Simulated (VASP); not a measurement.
Co3W2, 10 atoms in the cell. Symmetry: P-6m2, No. 187, hexagonal system. The conventional cell has a = 2.691 Å, b = 2.691 Å, c = 21.223 Å, α = 90.00°, β = 90.00°, γ = 120.00°. Within 3.3 Å of Co (site symmetry 3m) lie 9 Co at 2.48 to 2.69 Å and 3 W at 2.63 Å. Within 3.3 Å of Co (site symmetry 3m) lie 9 Co at 2.48 to 2.69 Å and 3 W at 2.63 Å. Within 3.3 Å of Co (site symmetry 3m) lie 12 Co at 2.48 to 2.69 Å. Within 3.5 Å of W (site symmetry -6m2) lie 12 W at 2.69 to 2.95 Å. W (site symmetry -6m2) has 6 Co at 2.63 Å and 6 W at 2.69 Å within 3.5 Å. Within 3.5 Å of W (site symmetry 3m) lie 3 Co at 2.63 Å and 9 W at 2.69 to 2.95 Å. 

* Program: VASP 6.6.1
* Task: single point
* Functional: PBE
* Potentials or basis: VASP PAW PBE potentials, release 64 (Co, W_sv)
* Cutoff: 600 eV
* k mesh: 6 × 6 × 1
* Occupations: gaussian, width 0.1 eV
* Spin: collinear spin, ferromagnetic start
* Starting moments: [3.0, 3.0, 3.0, 3.0, 3.0, 3.0, 0.0, 0.0, 0.0, 0.0] μB
* Dipole correction: no
* Further INCAR settings: ALGO = Normal; EDIFF = 1e-06; NBANDS = 70

Potentials or basis: VASP PAW PBE potentials, release 64 (Co, W_sv).

Command:

```console
$ cat potpaw_PBE.64/Co/POTCAR potpaw_PBE.64/W_sv/POTCAR > POTCAR
$ mpirun -np 1 vasp_std > vasp.out
```

Hardware: 1 thread of Oxide Virtual Turin-like Processor (shared host).

Estimate the wall time of this run.

It took 17 min on 1 thread of Oxide Virtual Turin-like Processor, with other jobs on the host, peak memory 0.42 GiB. Counts: scf iterations 41, k points 7.
